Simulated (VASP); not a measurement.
# P in VASP: a series of runs, part 2 of 2

VASP 6.6.1. The steps go on from the part before.

## Step 3: Single point, PBE+D3(BJ)

INCAR reads:

```
SYSTEM = P
PREC     = Accurate       ! precision mode
ENCUT    = 520            ! plane-wave cutoff, eV
EDIFF    = 1E-6           ! SCF threshold, eV
ISMEAR   = 0              ! smearing method
SIGMA    = 0.02           ! smearing width, eV
LREAL    = .False.        ! projectors in reciprocal space
LASPH    = .True.         ! aspherical terms in the spheres
NELM     = 100            ! most SCF steps
ALGO     = Normal         ! electronic algorithm
ISIF     = 2              ! what is computed and relaxed
LWAVE    = .False.        ! write WAVECAR
LCHARG   = .False.        ! write CHGCAR
LDIPOL   = .True.       
IDIPOL   = 3            
DIPOL    = 0.5 0.5 0.500
GGA      = PE             ! functional
IVDW     = 12             ! dispersion correction
NBANDS   = 18             ! bands
```

KPOINTS reads:

```
Automatic mesh
0
Gamma
  10 8 1
  0 0 0
```

POSCAR reads:

```
P
1.0
    3.4280343992      0.0000000000      0.0000000000
    0.0000000000      4.6167216183      0.0000000000
    0.0000000000      0.0000000000     30.3367099941
P
4
Direct
    0.5000000000      0.9096705583      0.4655607346
    0.0000000000      0.5903294417      0.4655607346
    0.5000000000      0.0903294417      0.5344392654
    0.0000000000      0.4096705583      0.5344392654
```

Potentials or basis: VASP PAW PBE potentials, release 64 (P).

Command:

```
> cat potpaw_PBE.64/P/POTCAR > POTCAR
> mpirun -np 1 vasp_std > vasp.out
```

Wall time 4.1 min (1 thread of AMD EPYC 9R45 (Zen 5), shared host); peak memory 0.61 GiB.

It converged, with:

```yaml
Free_energy: -22.3176 eV
Largest_force: 0.041 eV/Å
Band_gap_on_the_k_mesh: 1.16 eV
Dispersion_energy_per_atom: -0.228 eV
```

Forces on the atoms (eV/Å):
```
P    0.000 -0.018  0.037
P    0.000  0.018  0.037
P    0.000  0.018 -0.037
P    0.000 -0.018 -0.037
```

Levels at points of the mesh, in eV from the valence-band top:
```tsv
k point	band 6	band 7	band 8	band 9	band 10	band 11	band 12	band 13	band 14	band 15
(0.00, 0.00, 0.00)	-4.28	-3.70	-2.05	-1.41	0.00	1.16	1.19	2.09	2.90	4.50
(0.50, 0.00, 0.00)	-4.83	-2.68	-2.68	-1.93	-1.93	1.35	1.35	2.29	2.29	3.77
(0.00, 0.50, 0.00)	-2.88	-2.76	-2.76	-1.35	-1.35	1.63	1.63	3.28	3.28	3.75
(0.50, 0.50, 0.00)	-4.79	-4.53	-4.53	-1.09	-1.09	2.45	2.45	3.83	3.83	5.40
```

## Step 4: Single point, PBE+D3(BJ) (biaxial strain +0.070, then relaxed in part)

INCAR reads:

```
PREC = Accurate
ENCUT = 520
EDIFF = 1E-6
ISMEAR = 0
SIGMA = 0.02
LREAL = F
LASPH = T
NELM = 60
ALGO = Normal
ISIF = 2
LWAVE = F
LCHARG = F
LDIPOL = T
IDIPOL = 3
DIPOL = 0.5 0.5 0.500
GGA = PE
IVDW = 12
NBANDS = 18
```

KPOINTS reads:

```
regular mesh
0
Gamma
  10 8 1
```

POSCAR reads:

```
P
1.0
    3.5269200069      0.0000000000      0.0000000000
    0.0000000000      4.7498962803      0.0000000000
    0.0000000000      0.0000000000     30.3367099941
P
4
Direct
    0.5000000000      0.9044939159      0.4660192293
    0.0000000000      0.5955060841      0.4660192293
    0.5000000000      0.0955060841      0.5339807707
    0.0000000000      0.4044939159      0.5339807707
```

Potentials or basis: VASP PAW PBE potentials, release 64 (P).

Command:

```
> cat potpaw_PBE.64/P/POTCAR > POTCAR
> mpirun -np 1 vasp_std > vasp.out
```

OUTCAR:

```text
PREC = Accurate
   ENCUT = 520
   EDIFF = 1E-6
   ISMEAR = 0
   LREAL = F
   LASPH = T
   NELM = 60
   ISIF = 2
   GGA = PE
   IVDW = 12
 IVDW          = 12

 ion  position               nearest neighbor table
   1  0.500  0.904  0.466-   3 2.25   2 2.29   2 2.29
   2  0.000  0.596  0.466-   4 2.25   1 2.29   1 2.29
   3  0.500  0.096  0.534-   1 2.25   4 2.29   4 2.29
   4  0.000  0.404  0.534-   2 2.25   3 2.29   3 2.29

  LATTYP: Found a simple orthorhombic cell.
 ALAT       =     3.5269200069
 B/A-ratio  =     1.3467547523
 C/A-ratio  =     8.6014737887

  Lattice vectors:

 A1 = (   3.5269200069,   0.0000000000,   0.0000000000)
 A2 = (   0.0000000000,   4.7498962803,   0.0000000000)
 A3 = (   0.0000000000,   0.0000000000,  30.3367099941)

Analysis of symmetry for initial positions (statically):
=====================================================================
 Subroutine PRICEL returns:
 Original cell was already a primitive cell.

 Routine SETGRP: Setting up the symmetry group for a
 simple orthorhombic supercell.

 Subroutine GETGRP returns: Found  8 space group operations
[... 181 lines left out ...]
 k-point     1 :       0.0000    0.0000    0.0000
  band No.  band energies     occupation
      1     -17.8659      2.00000
      2     -15.3494      2.00000
      3     -12.7936      2.00000
      4      -8.6777      2.00000
      5      -8.1820      2.00000
      6      -7.4776      2.00000
[... 481 lines left out ...]
      5      -8.2651      2.00000
      6      -8.2651      2.00000
[... 10 lines left out ...]
     17       2.9471      0.00000
     18       2.9471      0.00000

 [... further k-points ...]

------------------------ aborting loop because EDIFF is reached ----------------------------------------

 vacuum level on the upper side and lower side of the slab       (xc-potential included)        -0.006        -0.006

 Edisp (eV)   -0.86045

 E8    (eV) :    -0.3495

  FORCE on cell =-STRESS in cart. coord.  units (eV):
  Direction    XX          YY          ZZ          XY          YZ          ZX
  --------------------------------------------------------------------------------------
  -------------------------------------------------------------------------------------
  Total      -6.90240    -2.51889    -0.16690     0.00000     0.00000     0.00000
  in kB     -21.76017    -7.94094    -0.52615     0.00000     0.00000     0.00000
  external pressure =      -10.08 kB  Pullay stress =        0.00 kB

 VOLUME and BASIS-vectors are now :
 -----------------------------------------------------------------------------
  energy-cutoff  :      520.00
  volume of cell :      508.22
      direct lattice vectors                 reciprocal lattice vectors
     3.526920007  0.000000000  0.000000000     0.283533507  0.000000000  0.000000000
     0.000000000  4.749896280  0.000000000     0.000000000  0.210530913  0.000000000
     0.000000000  0.000000000 30.336709994     0.000000000  0.000000000  0.032963364

 POSITION                                       TOTAL-FORCE (eV/Angst)
 -----------------------------------------------------------------------------------
      1.76346      4.29625     14.13749         0.000000     -0.012561      0.036832
      0.00000      2.82859     14.13749         0.000000      0.012561      0.036832
      1.76346      0.45364     16.19922        -0.000000      0.012561     -0.036832
      0.00000      1.92130     16.19922         0.000000     -0.012561     -0.036832
 -----------------------------------------------------------------------------------
    total drift:                               -0.000000     -0.000000      0.000000

  FREE ENERGIE OF THE ION-ELECTRON SYSTEM (eV)
  ---------------------------------------------------
  free  energy   TOTEN  =       -22.1001099169 eV

  energy  without entropy=      -22.1001099169  energy(sigma->0) =      -22.10010992

 vacuum level on the upper side and lower side of the slab         1.680         1.680
```

stdout:

```text
POSCAR found type information on POSCAR P
 POSCAR found :  1 types and       4 ions
 scaLAPACK will be used
 LDA part: xc-table for (Slater+PW92), standard interpolation
 POSCAR, INCAR and KPOINTS ok, starting setup
 FFT: planning ... GRIDC
 FFT: planning ... GRID_SOFT
 FFT: planning ... GRID
 WAVECAR not read
 entering main loop
```

Run time: 4.1 min. Hardware: 1 thread of AMD EPYC 9R45 (Zen 5), shared host; peak memory 0.58 GiB.

What came out:

```
Free energy                : -22.1001 eV
Largest force              : 0.039 eV/Å
Band gap on the k mesh     : 0.91 eV
Dispersion energy per atom : -0.215 eV
```

Forces on the atoms (eV/Å):
```
P    0.000 -0.013  0.037
P    0.000  0.013  0.037
P    0.000  0.013 -0.037
P    0.000 -0.013 -0.037
```

Levels at points of the mesh, in eV from the valence-band top:
| k point | band 7 | band 8 | band 9 | band 10 | band 11 | band 12 | band 13 | band 14 |
| --- | --- | --- | --- | --- | --- | --- | --- | --- |
| (0.00, 0.00, 0.00) | -3.83 | -2.21 | -1.14 | 0.00 | 0.91 | 1.43 | 1.64 | 2.54 |
| (0.50, 0.00, 0.00) | -2.63 | -2.63 | -1.85 | -1.85 | 1.37 | 1.37 | 2.47 | 2.47 |
| (0.00, 0.50, 0.00) | -2.55 | -2.55 | -1.54 | -1.54 | 1.31 | 1.31 | 3.13 | 3.13 |
| (0.50, 0.50, 0.00) | -4.31 | -4.31 | -0.95 | -0.95 | 2.43 | 2.43 | 3.56 | 3.56 |

Caveat: the cell differs from its parent crystal (biaxial strain +0.070, then relaxed in part).
